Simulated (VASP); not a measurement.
# Cs2AgBiBr6 (Fm-3m) in VASP: settings compared

Cs2AgBiBr6 is run at these levels: PBE, r2SCAN; tasks: single point.

Program: VASP 6.6.1. These are calculated values, not measurements. Logs are shortened: lines on timing, memory, paths and dates and some standing lists are left out, and cuts for length are marked.

### Step 1. The cell of the first run

The structure is cubic, space group Fm-3m (No. 225). The conventional cell has a = 11.346 Å, b = 11.346 Å, c = 11.346 Å, α = 90.00°, β = 90.00°, γ = 90.00°. Within 5.3 Å of Cs (site symmetry -43m) lie 12 Br at 4.01 Å and 4 Ag at 4.91 Å and 4 Bi at 4.91 Å. Ag (site symmetry m-3m) has 6 Br at 2.82 Å within 3.7 Å. Within 3.8 Å of Bi (site symmetry m-3m) lie 6 Br at 2.86 Å. Within 3.7 Å of Br (site symmetry 4mm) lie 1 Ag at 2.82 Å and 1 Bi at 2.86 Å.

### Step 2. Single point, PBE

The input, INCAR:

```
SYSTEM = Cs2AgBiBr6
PREC = Accurate ; ENCUT = 520
EDIFF = 1E-6 ; ISMEAR = -1
SIGMA = 0.02 ; LREAL = .FALSE.
LASPH = .TRUE. ; NELM = 60
ALGO = Normal ; ISIF = 2
LWAVE = .FALSE. ; LCHARG = .TRUE.
GGA = PE ; LELF = .TRUE.
LVHAR = .TRUE. ; NBANDS = 54
```

The input, KPOINTS:

```
regular mesh
0
G
  4 4 4
  0 0 0
```

The input, POSCAR:

```
Cs2AgBiBr6
1.0
    0.0000000000      5.6728027236      5.6728027236
    5.6728027236      0.0000000000      5.6728027236
    5.6728027236      5.6728027236      0.0000000000
Cs Ag Bi Br
2 1 1 6
Direct
    0.2500000000      0.2500000000      0.2500000000
    0.7500000000      0.7500000000      0.7500000000
    0.5000000000      0.5000000000      0.5000000000
    0.0000000000      0.0000000000      0.0000000000
    0.2518243529      0.7481756471      0.2518243529
    0.2518243529      0.7481756471      0.7481756471
    0.7481756471      0.2518243529      0.7481756471
    0.7481756471      0.2518243529      0.2518243529
    0.2518243529      0.2518243529      0.7481756471
    0.7481756471      0.7481756471      0.2518243529
```

Potentials or basis: VASP PAW PBE potentials, release 64 (Cs_sv, Ag, Bi_d, Br).

On the command line:

```
$ cat potpaw_PBE.64/Cs_sv/POTCAR potpaw_PBE.64/Ag/POTCAR potpaw_PBE.64/Bi_d/POTCAR potpaw_PBE.64/Br/POTCAR > POTCAR
$ mpirun -np 1 vasp_std > vasp.out
```

OUTCAR:

```text
SYSTEM = Cs2AgBiBr6
   PREC = Accurate
   ENCUT = 520
   EDIFF = 1E-6
   ISMEAR = -1
   LREAL = .FALSE.
   LASPH = .TRUE.
   NELM = 60
   ISIF = 2
   GGA = PE

 ion  position               nearest neighbor table
   1  0.250  0.250  0.250-
   2  0.750  0.750  0.750-
   3  0.500  0.500  0.500-   5 2.82   6 2.82   7 2.82   8 2.82   9 2.82  10 2.82
   4  0.000  0.000  0.000-   5 2.86   6 2.86   7 2.86   8 2.86   9 2.86  10 2.86
   5  0.252  0.748  0.252-   3 2.82   4 2.86
   6  0.252  0.748  0.748-   3 2.82   4 2.86
   7  0.748  0.252  0.748-   3 2.82   4 2.86
   8  0.748  0.252  0.252-   3 2.82   4 2.86
   9  0.252  0.252  0.748-   3 2.82   4 2.86
  10  0.748  0.748  0.252-   3 2.82   4 2.86

  LATTYP: Found a face centered cubic cell.
 ALAT       =    11.3456054472

  Lattice vectors:

 A1 = (   0.0000000000,   5.6728027236,   5.6728027236)
 A2 = (   5.6728027236,   0.0000000000,   5.6728027236)
 A3 = (   5.6728027236,   5.6728027236,   0.0000000000)

Analysis of symmetry for initial positions (statically):
=====================================================================
 Subroutine PRICEL returns:
 Original cell was already a primitive cell.

 Routine SETGRP: Setting up the symmetry group for a
 face centered cubic supercell.

 Subroutine GETGRP returns: Found 48 space group operations
 (whereof 48 operations were pure point group operations)
 out of a pool of 48 trial point group operations.

The static configuration has the point symmetry O_h .

Analysis of symmetry for dynamics (positions and initial velocities):
=====================================================================
 Subroutine PRICEL returns:
 Original cell was already a primitive cell.

 Routine SETGRP: Setting up the symmetry group for a
 face centered cubic supercell.

 Subroutine GETGRP returns: Found 48 space group operations
 (whereof 48 operations were pure point group operations)
 out of a pool of 48 trial point group operations.

The dynamic configuration has the point symmetry O_h .

 Subroutine INISYM returns: Found 48 space group operations
 (whereof 48 operations are pure point group operations),
 and found     1 'primitive' translations

----------------------------------------------------------------------------------------

                                     Primitive cell

  volume of cell :     365.1094

  direct lattice vectors                    reciprocal lattice vectors
     0.000000000  5.672802724  5.672802724    -0.088139853  0.088139853  0.088139853
     5.672802724  0.000000000  5.672802724     0.088139853 -0.088139853  0.088139853
     5.672802724  5.672802724  0.000000000     0.088139853  0.088139853 -0.088139853

  length of vectors
     8.022554548  8.022554548  8.022554548     0.152662704  0.152662704  0.152662704

  position of ions in fractional coordinates (direct lattice)
     0.250000000  0.250000000  0.250000000
     0.750000000  0.750000000  0.750000000
     0.500000000  0.500000000  0.500000000
     0.000000000  0.000000000  0.000000000
     0.251824353  0.748175647  0.251824353
     0.251824353  0.748175647  0.748175647
     0.748175647  0.251824353  0.748175647
     0.748175647  0.251824353  0.251824353
     0.251824353  0.251824353  0.748175647
     0.748175647  0.748175647  0.251824353

  ion indices of the primitive-cell ions
   primitive index   ion index
                 1           1
                 2           2
                 3           3
                 4           4
                 5           5
                 6           6
                 7           7
                 8           8
                 9           9
                10          10

----------------------------------------------------------------------------------------

 KPOINTS: regular mesh

Automatic generation of k-mesh.
 Grid dimensions read from file:
 generate k-points for:    4    4    4

 Generating k-lattice:

  Cartesian coordinates                     Fractional coordinates (reciprocal lattice)
    -0.022034963  0.022034963  0.022034963     0.250000000  0.000000000  0.000000000
     0.022034963 -0.022034963  0.022034963     0.000000000  0.250000000  0.000000000
     0.022034963  0.022034963 -0.022034963     0.000000000  0.000000000  0.250000000

  Length of vectors
     0.038165676  0.038165676  0.038165676

  Shift w.r.t. Gamma in fractional coordinates (k-lattice)
     0.000000000  0.000000000  0.000000000

 Subroutine IBZKPT returns following result:
 ===========================================

 Found      8 irreducible k-points:

 Following reciprocal coordinates:
            Coordinates               Weight
  0.000000  0.000000  0.000000      1.000000
  0.250000  0.000000  0.000000      8.000000
  0.500000  0.000000  0.000000      4.000000
  0.250000  0.250000  0.000000      6.000000
  0.500000  0.250000  0.000000     24.000000
 -0.250000  0.250000  0.000000     12.000000
  0.500000  0.500000  0.000000      3.000000
 -0.250000  0.500000  0.250000      6.000000
   k-points           NKPTS =      8   k-points in BZ     NKDIM =      8   number of bands    NBANDS=     54
   number of dos      NEDOS =    301   number of ions     NIONS =     10
   total plane-waves  NPLWV = 216000
   dimension x,y,z NGX =    60 NGY =   60 NGZ =   60
   dimension x,y,z NGXF=   120 NGYF=  120 NGZF=  120
   ions per type =               2   1   1   6
   NGX,Y,Z   is equivalent  to a cutoff of  12.43, 12.43, 12.43 a.u.
   NGXF,Y,Z  is equivalent  to a cutoff of  24.87, 24.87, 24.87 a.u.
 SYSTEM =  Cs2AgBiBr6
   PREC   = accura    normal or accurate (medium, high low for compatibility)
   ISTART =      0    job   : 0-new  1-cont  2-samecut
   ICHARG =      2    charge: 1-file 2-atom 10-const
   ISPIN  =      1    spin polarized calculation?
   LNONCOLLINEAR =      F non collinear calculations
   LSORBIT =      F    spin-orbit coupling
   LASPH  =      T    aspherical Exc in radial PAW
   ENCUT  =  520.0 eV  38.22 Ry    6.18 a.u.  14.92 14.92 14.92*2*pi/ulx,y,z
   NELM   =     60;   NELMIN=  2; NELMDL= -5     # of ELM steps
   EDIFF  = 0.1E-05   stopping-criterion for ELM
   LREAL  =      F    real-space projection
   EDIFFG = 0.1E-04   stopping-criterion for IOM
   NSW    =      0    number of steps for IOM
   IBRION =     -1    ionic relax: 0-MD 1-quasi-New 2-CG
   NFREE  =      0    steps in history (QN), initial steepest desc. (CG)
   ISIF   =      2    stress and relaxation
   ISYM   =      2    0-nonsym 1-usesym 2-fastsym
   POTIM  = 0.5000    time-step for ionic-motion
   TEBEG  =    0.0;   TEEND  =   0.0 temperature during run
   PSTRESS=    0.0 pullay stress
   NELECT =      86.0000    total number of electrons
   NUPDOWN=      -1.0000    fix difference up-down
   EMIN   =  10.00;   EMAX   =-10.00  energy-range for DOS
   EFERMI =   0.00;   METHOD = LEGACY
   ISMEAR =    -1;   SIGMA  =   0.02  broadening in eV -4-tet -1-fermi 0-gaus
   EFERMI_NEDOS =   21; number of points for ismear=-14 and -15
   IALGO  =     38    algorithm
   IMIX   =      4    mixing-type and parameters
     AMIX     =   0.40;   BMIX     =  1.00
     AMIX_MAG =   1.60;   BMIX_MAG =  1.00
  volume/ion in A,a.u.               =      36.51       246.39
  Fermi-wavevector in a.u.,A,eV,Ry     =   1.011036  1.910581 13.907792  1.022194
  Thomas-Fermi vector in A             =   2.144061
   LORBIT       =      0    0 simple, 1 ext, 2 COOP (PROOUT), +10 PAW based schemes
   GGA     = PE    functional components
   LHFCALC =     F    Hartree Fock is set to
   AEXX    =    0.0000 exact exchange contribution
   IVDW    =     0    specifies the selected vdW correction
   LEPSILON=     F    determine dielectric tensor
   LRPA    =     F    only Hartree local field effects (RPA)
 non-spin polarized calculation
  energy-cutoff  :      520.00
  volume of cell :      365.11
 maximum number of plane-waves:      9864
   NGX = 29   NGY = 29   NGZ = 29

 number of electron      85.9999998 magnetization

 Free energy of the ion-electron system (eV)
  ---------------------------------------------------
  ext. energy  EPLUGINS =         0.00000000
  ---------------------------------------------------
  free energy    TOTEN  =       -29.58358433 eV

  energy without entropy =      -29.58358433  energy(sigma->0) =      -29.58358433

 E-fermi :   1.5534     XC(G=0):  -8.0344

 val. band max:        1.1236573366   @ k =   0.5000   0.5000   0.0000
 cond. band min:       2.4060884164   @ k =   0.5000   0.0000   0.0000
 fundamental gap:      1.2824310798
 Fermi energy:         1.5534478004

 k-point     1 :       0.0000    0.0000    0.0000
  band No.  band energies     occupation
      1     -21.9533      2.00000
      2     -21.9533      2.00000
      3     -21.9236      2.00000
      4     -21.9236      2.00000
      5     -21.9236      2.00000
      6     -19.5930      2.00000
[... 46 lines left out ...]
     53       6.6328      0.00000
     54       6.6328      0.00000

 k-point     2 :       0.2500    0.0000    0.0000
  band No.  band energies     occupation
      1     -21.9533      2.00000
      2     -21.9533      2.00000
      3     -21.9235      2.00000
      4     -21.9235      2.00000
      5     -21.9235      2.00000
      6     -19.5921      2.00000
[... 46 lines left out ...]
     53       6.9034      0.00000
     54       6.9498      0.00000

 k-point     3 :       0.5000    0.0000    0.0000
  band No.  band energies     occupation
      1     -21.9533      2.00000
      2     -21.9533      2.00000
      3     -21.9236      2.00000
      4     -21.9236      2.00000
      5     -21.9236      2.00000
      6     -19.5900      2.00000
[... 46 lines left out ...]
     53       7.2347      0.00000
     54       7.5076      0.00000

 k-point     4 :       0.2500    0.2500    0.0000
  band No.  band energies     occupation
      1     -21.9533      2.00000
      2     -21.9533      2.00000
      3     -21.9236      2.00000
      4     -21.9235      2.00000
      5     -21.9235      2.00000
      6     -19.5919      2.00000
[... 46 lines left out ...]
     53       7.0574      0.00000
     54       7.0606      0.00000

 k-point     5 :       0.5000    0.2500    0.0000
  band No.  band energies     occupation
      1     -21.9533      2.00000
      2     -21.9533      2.00000
      3     -21.9236      2.00000
      4     -21.9236      2.00000
      5     -21.9235      2.00000
      6     -19.5906      2.00000
[... 46 lines left out ...]
     53       7.3140      0.00000
     54       7.3332      0.00000

 k-point     6 :      -0.2500    0.2500    0.0000
  band No.  band energies     occupation
      1     -21.9533      2.00000
      2     -21.9533      2.00000
      3     -21.9236      2.00000
      4     -21.9236      2.00000
      5     -21.9235      2.00000
      6     -19.5909      2.00000
[... 46 lines left out ...]
     53       7.2818      0.00000
     54       7.3201      0.00000

 k-point     7 :       0.5000    0.5000    0.0000
  band No.  band energies     occupation
      1     -21.9533      2.00000
      2     -21.9533      2.00000
      3     -21.9235      2.00000
      4     -21.9235      2.00000
      5     -21.9235      2.00000
      6     -19.5908      2.00000
[... 46 lines left out ...]
     53       7.4760      0.00000
     54       7.8103      0.00000

 k-point     8 :      -0.2500    0.5000    0.2500
  band No.  band energies     occupation
      1     -21.9533      2.00000
      2     -21.9533      2.00000
      3     -21.9235      2.00000
      4     -21.9235      2.00000
      5     -21.9235      2.00000
      6     -19.5899      2.00000
[... 46 lines left out ...]
     53       7.2299      0.00000
     54       7.5441      0.00000

------------------------ aborting loop because EDIFF is reached ----------------------------------------

  FORCE on cell =-STRESS in cart. coord.  units (eV):
  Direction    XX          YY          ZZ          XY          YZ          ZX
  --------------------------------------------------------------------------------------
  -------------------------------------------------------------------------------------
  Total        1.9139066      1.9139066      1.9139066      0.0000000      0.0000000     -0.0000000
  in kB        8.3986269      8.3986269      8.3986269      0.0000000      0.0000000     -0.0000000
  external PRESSURE =       8.3986269 kB  Pullay stress =       0.0000000 kB

 VOLUME and BASIS-vectors are now :
 -----------------------------------------------------------------------------
  energy-cutoff  :      520.00
  volume of cell :      365.11
      direct lattice vectors                 reciprocal lattice vectors
     0.000000000  5.672802724  5.672802724    -0.088139853  0.088139853  0.088139853
     5.672802724  0.000000000  5.672802724     0.088139853 -0.088139853  0.088139853
     5.672802724  5.672802724  0.000000000     0.088139853  0.088139853 -0.088139853

 POSITION                                       TOTAL-FORCE (eV/Angst)
 -----------------------------------------------------------------------------------
      2.83640      2.83640      2.83640         0.000000      0.000000     -0.000000
      8.50920      8.50920      8.50920         0.000000      0.000000     -0.000000
      5.67280      5.67280      5.67280        -0.000000     -0.000000     -0.000000
      0.00000      0.00000      0.00000        -0.000000     -0.000000     -0.000000
      5.67280      2.85710      5.67280        -0.000000      0.062134     -0.000000
      8.48851      5.67280      5.67280        -0.062134     -0.000000     -0.000000
      5.67280      8.48851      5.67280        -0.000000     -0.062134     -0.000000
      2.85710      5.67280      5.67280         0.062134     -0.000000     -0.000000
      5.67280      5.67280      2.85710        -0.000000     -0.000000      0.062134
      5.67280      5.67280      8.48851        -0.000000     -0.000000     -0.062134
 -----------------------------------------------------------------------------------
    total drift:                                0.000000      0.000000      0.000000

  FREE ENERGIE OF THE ION-ELECTRON SYSTEM (eV)
  ---------------------------------------------------
  free  energy   TOTEN  =       -29.5835843323 eV

  energy  without entropy=      -29.5835843323  energy(sigma->0) =      -29.58358433
```

Run time: 2 min. Hardware: 1 thread of AMD EPYC 9R45 (Zen 5), shared host; peak memory 0.57 GiB.

Results:

```yaml
Free_energy: -29.5836 eV
Pressure: 0.8 GPa
Largest_force: 0.062 eV/Å
Band_gap_on_the_k_mesh: 1.28 eV (least direct gap 2.43 eV)
```

Forces on the atoms (eV/Å):
```
Cs   0.000  0.000  0.000
Cs   0.000  0.000  0.000
Ag   0.000  0.000  0.000
Bi   0.000  0.000  0.000
Br   0.000  0.062  0.000
Br  -0.062  0.000  0.000
Br   0.000 -0.062  0.000
Br   0.062  0.000  0.000
Br   0.000  0.000  0.062
Br   0.000  0.000 -0.062
```

Caveat: spin-orbit coupling is left out, which moves the levels of the heavy elements. A k mesh can miss the band edges.

(Continued in part 2 of 2.)
